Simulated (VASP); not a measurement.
# Hg (Pm-3m) in VASP: a series of runs, part 2 of 2

VASP 6.6.1. The steps go on from the part before.

### Step 3. Single point, PBEsol

This run uses another cell than the first one, of 25.57 Å³/atom.

INCAR

```
PREC = Accurate
ENCUT = 500
EDIFF = 1E-6
ISMEAR = -1
SIGMA = 0.1
LREAL = False
LASPH = True
NELM = 120
ALGO = Normal
ISIF = 2
LWAVE = False
LCHARG = False
GGA = PS
NBANDS = 12
GGA_COMPAT = False
```

KPOINTS

```
regular mesh
0
Gamma
  11 11 11
```

POSCAR

```
Hg
1.0
    2.9461152924      0.0000000000      0.0000000000
    0.0000000000      2.9461152924      0.0000000000
    0.0000000000      0.0000000000      2.9461152924
Hg
1
Direct
    0.0000000000      0.0000000000      0.0000000000
```

Potentials or basis: VASP PAW PBE potentials, release 64 (Hg).

Command:

```console
cat potpaw_PBE.64/Hg/POTCAR > POTCAR
mpirun -np 1 vasp_std > vasp.out
```

OUTCAR:

```text
PREC = Accurate
   ENCUT = 500
   EDIFF = 1E-6
   ISMEAR = -1
   LREAL = False
   LASPH = True
   NELM = 120
   ISIF = 2
   GGA = PS

 ion  position               nearest neighbor table
   1  0.000  0.000  0.000-

  LATTYP: Found a simple cubic cell.
 ALAT       =     2.9461152924

  Lattice vectors:

 A1 = (   2.9461152924,   0.0000000000,   0.0000000000)
 A2 = (   0.0000000000,   2.9461152924,   0.0000000000)
 A3 = (   0.0000000000,   0.0000000000,   2.9461152924)

Analysis of symmetry for initial positions (statically):
=====================================================================
 Subroutine PRICEL returns:
 Original cell was already a primitive cell.

 Routine SETGRP: Setting up the symmetry group for a
 simple cubic supercell.

 Subroutine GETGRP returns: Found 48 space group operations
 (whereof 48 operations were pure point group operations)
 out of a pool of 48 trial point group operations.

The static configuration has the point symmetry O_h .

Analysis of symmetry for dynamics (positions and initial velocities):
=====================================================================
 Subroutine PRICEL returns:
 Original cell was already a primitive cell.

 Routine SETGRP: Setting up the symmetry group for a
 simple cubic supercell.

 Subroutine GETGRP returns: Found 48 space group operations
 (whereof 48 operations were pure point group operations)
 out of a pool of 48 trial point group operations.

The dynamic configuration has the point symmetry O_h .

 Subroutine INISYM returns: Found 48 space group operations
 (whereof 48 operations are pure point group operations),
 and found     1 'primitive' translations

----------------------------------------------------------------------------------------

                                     Primitive cell

  volume of cell :      25.5711

  direct lattice vectors                    reciprocal lattice vectors
     2.946115292  0.000000000  0.000000000     0.339430029  0.000000000  0.000000000
     0.000000000  2.946115292  0.000000000     0.000000000  0.339430029  0.000000000
     0.000000000  0.000000000  2.946115292     0.000000000  0.000000000  0.339430029

  length of vectors
     2.946115292  2.946115292  2.946115292     0.339430029  0.339430029  0.339430029

  position of ions in fractional coordinates (direct lattice)
     0.000000000  0.000000000  0.000000000

  ion indices of the primitive-cell ions
   primitive index   ion index
                 1           1

----------------------------------------------------------------------------------------

 KPOINTS: regular mesh

Automatic generation of k-mesh.
 Grid dimensions read from file:
 generate k-points for:   11   11   11

 Generating k-lattice:

  Cartesian coordinates                     Fractional coordinates (reciprocal lattice)
     0.030857275  0.000000000  0.000000000     0.090909091  0.000000000  0.000000000
     0.000000000  0.030857275  0.000000000     0.000000000  0.090909091  0.000000000
     0.000000000  0.000000000  0.030857275     0.000000000  0.000000000  0.090909091

  Length of vectors
     0.030857275  0.030857275  0.030857275

  Shift w.r.t. Gamma in fractional coordinates (k-lattice)
     0.000000000  0.000000000  0.000000000

 Subroutine IBZKPT returns following result:
 ===========================================

 Found     56 irreducible k-points:

 Following reciprocal coordinates:
            Coordinates               Weight
  0.000000  0.000000  0.000000      1.000000
  0.090909  0.000000  0.000000      6.000000
  0.181818  0.000000  0.000000      6.000000
  0.272727  0.000000  0.000000      6.000000
  0.363636  0.000000  0.000000      6.000000
  0.454545  0.000000  0.000000      6.000000
[... 16 lines left out ...]
  0.181818  0.090909  0.090909     24.000000
  0.272727  0.090909  0.090909     24.000000
 [... further k-points ...]
   k-points           NKPTS =     56   k-points in BZ     NKDIM =     56   number of bands    NBANDS=     12
   number of dos      NEDOS =    301   number of ions     NIONS =      1
   total plane-waves  NPLWV =  13824
   dimension x,y,z NGX =    24 NGY =   24 NGZ =   24
   dimension x,y,z NGXF=    48 NGYF=   48 NGZF=   48
   ions per type =               1
   NGX,Y,Z   is equivalent  to a cutoff of  13.54, 13.54, 13.54 a.u.
   NGXF,Y,Z  is equivalent  to a cutoff of  27.09, 27.09, 27.09 a.u.
 SYSTEM =  unknown system
   PREC   = accura    normal or accurate (medium, high low for compatibility)
   ISTART =      0    job   : 0-new  1-cont  2-samecut
   ICHARG =      2    charge: 1-file 2-atom 10-const
   ISPIN  =      1    spin polarized calculation?
   LNONCOLLINEAR =      F non collinear calculations
   LSORBIT =      F    spin-orbit coupling
   LASPH  =      T    aspherical Exc in radial PAW
   ENCUT  =  500.0 eV  36.75 Ry    6.06 a.u.   5.37  5.37  5.37*2*pi/ulx,y,z
   NELM   =    120;   NELMIN=  2; NELMDL= -5     # of ELM steps
   EDIFF  = 0.1E-05   stopping-criterion for ELM
   LREAL  =      F    real-space projection
   EDIFFG = 0.1E-04   stopping-criterion for IOM
   NSW    =      0    number of steps for IOM
   IBRION =     -1    ionic relax: 0-MD 1-quasi-New 2-CG
   NFREE  =      0    steps in history (QN), initial steepest desc. (CG)
   ISIF   =      2    stress and relaxation
   ISYM   =      2    0-nonsym 1-usesym 2-fastsym
   POTIM  = 0.5000    time-step for ionic-motion
   TEBEG  =    0.0;   TEEND  =   0.0 temperature during run
   PSTRESS=    0.0 pullay stress
   NELECT =      12.0000    total number of electrons
   NUPDOWN=      -1.0000    fix difference up-down
   EMIN   =  10.00;   EMAX   =-10.00  energy-range for DOS
   EFERMI =   0.00;   METHOD = LEGACY
   ISMEAR =    -1;   SIGMA  =   0.10  broadening in eV -4-tet -1-fermi 0-gaus
   EFERMI_NEDOS =   21; number of points for ismear=-14 and -15
   IALGO  =     38    algorithm
   IMIX   =      4    mixing-type and parameters
     AMIX     =   0.40;   BMIX     =  1.00
     AMIX_MAG =   1.60;   BMIX_MAG =  1.00
  volume/ion in A,a.u.               =      25.57       172.56
  Fermi-wavevector in a.u.,A,eV,Ry     =   1.272191  2.404092 22.020606  1.618469
  Thomas-Fermi vector in A             =   2.405083
   LORBIT       =      0    0 simple, 1 ext, 2 COOP (PROOUT), +10 PAW based schemes
   GGA     = PS    functional components
   LHFCALC =     F    Hartree Fock is set to
   AEXX    =    0.0000 exact exchange contribution
   IVDW    =     0    specifies the selected vdW correction
   LEPSILON=     F    determine dielectric tensor
   LRPA    =     F    only Hartree local field effects (RPA)
 non-spin polarized calculation
  energy-cutoff  :      500.00
  volume of cell :       25.57
 maximum number of plane-waves:       661
 NGX is ok and might be reduce to    24

 number of electron      11.9999998 magnetization

 Free energy of the ion-electron system (eV)
  ---------------------------------------------------
  ext. energy  EPLUGINS =         0.00000000
  ---------------------------------------------------
  free energy    TOTEN  =        -0.55632206 eV

  energy without entropy =       -0.54710729  energy(sigma->0) =       -0.55171468

 E-fermi :   1.9760     XC(G=0): -10.5301

 val. band max:        1.9749436752   @ k =   0.4545   0.4545   0.0909
 cond. band min:       2.3531357213   @ k =   0.4545   0.1818   0.1818
 fundamental gap:      0.3781920462
 Fermi energy:         1.9759923891

 k-point     1 :       0.0000    0.0000    0.0000
  band No.  band energies     occupation
      1      -6.7058      2.00000
      2      -6.1649      2.00000
      3      -6.1649      2.00000
      4      -3.8185      2.00000
      5      -3.8185      2.00000
      6      -3.8185      2.00000
      7      12.3839      0.00000
      8      12.3839      0.00000
      9      12.3839      0.00000
     10      15.9381      0.00000
     11      17.8703      0.00000
     12      17.8703      0.00000
[... 331 lines left out ...]
 k-point    24 :       0.2727    0.0909    0.0909
  band No.  band energies     occupation
      1      -5.8905      2.00000
      2      -5.8218      2.00000
      3      -4.6532      2.00000
      4      -4.3274      2.00000
      5      -4.0454      2.00000
      6      -3.8941      2.00000
      7       5.9570      0.00000
      8      12.4397      0.00000
      9      12.8757      0.00000
     10      18.2460      0.00000
     11      19.1713      0.00000
     12      21.7845      0.00000

 [... further k-points ...]

------------------------ aborting loop because EDIFF is reached ----------------------------------------

  FORCE on cell =-STRESS in cart. coord.  units (eV):
  Direction    XX          YY          ZZ          XY          YZ          ZX
  --------------------------------------------------------------------------------------
  -------------------------------------------------------------------------------------
  Total        0.0644622      0.0644622      0.0644622      0.0000000     -0.0000000      0.0000000
  in kB        4.0389320      4.0389320      4.0389320      0.0000000     -0.0000000      0.0000000
  external PRESSURE =       4.0389320 kB  Pullay stress =       0.0000000 kB

 VOLUME and BASIS-vectors are now :
 -----------------------------------------------------------------------------
  energy-cutoff  :      500.00
  volume of cell :       25.57
      direct lattice vectors                 reciprocal lattice vectors
     2.946115292  0.000000000  0.000000000     0.339430029  0.000000000  0.000000000
     0.000000000  2.946115292  0.000000000     0.000000000  0.339430029  0.000000000
     0.000000000  0.000000000  2.946115292     0.000000000  0.000000000  0.339430029

 POSITION                                       TOTAL-FORCE (eV/Angst)
 -----------------------------------------------------------------------------------
      0.00000      0.00000      0.00000         0.000000      0.000000      0.000000
 -----------------------------------------------------------------------------------
    total drift:                                0.000000      0.000000      0.000000

  FREE ENERGIE OF THE ION-ELECTRON SYSTEM (eV)
  ---------------------------------------------------
  free  energy   TOTEN  =        -0.5563220648 eV

  energy  without entropy=       -0.5471072892  energy(sigma->0) =       -0.55171468
```

Wall time 14 s (1 thread of Intel Xeon 8481C, shared host); peak memory 0.14 GiB.

Results:

| Property | Result |
| --- | --- |
| Free energy | -0.5563 eV |
| Pressure | 0.4 GPa |
| Band gap on the k mesh | zero (bands 6 and 7 overlap by 4.38 eV) |

Levels at points of the mesh, in eV from the Fermi level:
```csv
k point,band 2,band 3,band 4,band 5,band 6,band 7,band 8,band 9,band 10,band 11
"(0.00, 0.00, 0.00)",-8.14,-8.14,-5.79,-5.79,-5.79,10.41,10.41,10.41,13.96,15.89
```

Caveat: the PAW data sets were made with another functional, which shifts forces and pressure a little; spin-orbit coupling is left out, which moves the levels of the heavy elements.

The gap in the log of VASP goes by the Fermi energy; the results here count the filled bands.